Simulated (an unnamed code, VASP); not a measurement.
## Two plane-wave programs on Lu

The input POSCAR:

```
Lu
1.0
    3.2164959111      0.0000000000      0.0000000000
    0.0000000000      3.2164959111      0.0000000000
    0.0000000000      0.0000000000      3.2164959111
Lu
1
Direct
    0.0000000000      0.0000000000      0.0000000000
```

Contents of INCAR.step1:

```
SYSTEM = Lu
PREC = Accurate
ENCUT = 520
ISMEAR = -1
SIGMA = 0.1
LREAL = .FALSE.
LASPH = .TRUE.
NELM = 100
NBANDS = 18
GGA = PE
ALGO = Normal
EDIFF = 1E-4
LWAVE = .TRUE.
LCHARG = .FALSE.
```

Contents of INCAR.step2:

```
SYSTEM = Lu
PREC = Accurate
ENCUT = 520
EDIFF = 1E-7
ISMEAR = -1
SIGMA = 0.1
LREAL = .FALSE.
LASPH = .TRUE.
NELM = 100
ALGO = Normal
ISIF = 2
LWAVE = .FALSE.
LCHARG = .FALSE.
METAGGA = R2SCAN
LMIXTAU = .TRUE.
NBANDS = 18
ISTART = 1
```

The input KPOINTS:

```
regular mesh
0
G
  11 11 11
  0 0 0
```

Input for the unnamed code:

```yaml
crystal:
  lattice:
    - [3.2164959111, 0.0, 0.0]
    - [0.0, 3.2164959111, 0.0]
    - [0.0, 0.0, 3.2164959111]
  atoms:
    - { symbol: Lu, position: [0.0, 0.0, 0.0] }
hamiltonian:
  xc: r2scan
  pseudopotentials:
    kind: paw
    paw:
      Lu: "pseudopotentials/Lu.paw"
basis:
  ecutwfc: 500
  fft_grid_basis: typed
kpoints:
  mp_grid: { grid: [11, 11, 11], shift: [0, 0, 0] }
magnetization:
  spin_polarized: false
scf:
  occupations: { method: fermi_dirac, width: 0.1 }
  lower_state_search: "off"
output:
  stress: true
```

Alike in both runs: task single point; functional r2SCAN; k mesh 11 × 11 × 11; occupations fermi-dirac, width 0.1 eV; no spin polarisation.

|  | VASP | unnamed code |
| --- | --- | --- |
| version | VASP 6.6.1 | unnamed code |
| potentials or method | VASP PAW PBE potentials, release 64 (Lu) | plane waves (500 eV) with PAW, scalar-relativistic |
| plane-wave cutoff (eV) | 520 | 500 |
| valence electrons in the cell | 25 | 25 |

```csv
,VASP,unnamed code,unnamed code less VASP
pressure (GPa),-1.0,-1.0,-0.04
```

VASP's potentials were made for PBE, not for r2SCAN.

Neither program's run includes spin-orbit coupling.

Run times:

|  | unnamed code | VASP |
| --- | --- | --- |
| wall time | 6.8 s | not given |
| run on | 1 thread | 1 core |
| processor | Intel Xeon Platinum 8259CL (Skylake/Cascade Lake) | Intel Xeon 8259CL |
| launch command | `dft run input.yaml --threads 1 --pin off --max-ram 3584MiB --backend cpu --events-out ev --progress --plain --runs-dir out` | `mpirun -np 1 vasp_std > vasp.out` |

Each run was timed once on a host shared with other jobs, which can slow it. A run may also have computed things that aren't shown. The unnamed code was a development build. These times show the scale of the cost.
